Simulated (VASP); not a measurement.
Write the native input for VASP 6.6.1 that does the following.

| Quantity | Value |
| --- | --- |
| Task | relaxation of the atoms |
| Functional | PBE |
| Dispersion | D3(BJ) |
| Potentials or basis | VASP PAW PBE potentials, release 64 (V_sv, N) |
| Cutoff | 520 eV |
| k mesh | 18 × 18 × 1 |
| Occupations | gaussian, width 0.1 eV |
| Spin | no spin polarisation |
| Dipole correction | yes |
| Further INCAR settings | ALGO = Normal; EDIFF = 1e-07; NELMDL = -8; IBRION = 2; EDIFFG = -0.01; NSW = 60 |

The structure of V2N lies in POSCAR:

```
V2N
1.0
    2.9246927929      0.0000000000      0.0000000000
   -1.4623463964      2.5328582569      0.0000000000
    0.0000000000      0.0000000000     30.0000000000
V N
2 1
Direct
    0.3333333333      0.6666666667      0.5348041773
    0.6666666667      0.3333333333      0.4651958227
    0.0000000000      0.0000000000      0.5000000000
```

This cell differs from its parent crystal: biaxial strain +0.020.

One way to write it, as run:

INCAR

```
PREC = Accurate
ENCUT = 520
EDIFF = 1E-7
ISMEAR = 0
SIGMA = 0.1
LREAL = F
LASPH = T
NELM = 120
ALGO = Normal
ISIF = 2
LWAVE = F
LCHARG = F
LDIPOL = T
IDIPOL = 3
DIPOL = 0.5 0.5 0.500
GGA = PE
IVDW = 12
IBRION = 2
NSW = 60
EDIFFG = -0.01
GGA_COMPAT = F
NELMIN = 4
NELMDL = -8
```

KPOINTS

```
regular mesh
0
Gamma
  18 18 1
```

Potentials or basis: VASP PAW PBE potentials, release 64 (V_sv, N).

Command:

```sh
$ cat potpaw_PBE.64/V_sv/POTCAR potpaw_PBE.64/N/POTCAR > POTCAR
$ mpirun -np 1 vasp_std > vasp.out
```

It gave:

The energy gained by relaxing is 3.2 meV/atom, the ionic steps are 3 and the band gap on the k mesh is zero (an odd number of electrons rules out a gap without spin polarisation). The dispersion energy per atom is -0.275 eV.

Caveat: the cell differs from its parent crystal (biaxial strain +0.020); the run has no spin polarisation.

Wall time 16 min on 1 thread of AMD EPYC 7571 (shared host), peak memory 0.43 GiB.
